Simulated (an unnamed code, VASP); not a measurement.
## KF: VASP beside the unnamed code

```
CELL_PARAMETERS angstrom
4.48472 0.00000 0.00000
-2.24236 3.88388 0.00000
0.00000 0.00000 5.27170
ATOMIC_POSITIONS crystal
K 0.33333 0.66667 0.25000
K 0.66667 0.33333 0.75000
F 0.66667 0.33333 0.25000
F 0.33333 0.66667 0.75000
```

Alike in both runs: task single point; functional HSE06; k mesh 6 × 6 × 4; no spin polarisation.

```csv
,VASP,unnamed code
version,VASP 6.6.1,unnamed code
potentials or method,"VASP PAW PBE potentials, release 64 (K_sv, F)","plane waves, PAW"
plane-wave cutoff (eV),520,420
occupations,"gaussian, width 0.01 eV",fixed
valence electrons in the cell,32,32
```

The unnamed code gave:

- gap on the k mesh at the Fermi level (eV): 7.27
- pressure (GPa): 0.6
- traceless stress, the component that is largest in VASP (GPa): 0.16

Estimate VASP's values.

gap on the k mesh at the Fermi level (eV): 7.26; pressure (GPa): 0.7; traceless stress, the component that is largest in VASP (GPa): 0.18.

The unnamed code's warnings: stress exchange threshold loose, stress scf threshold loose.
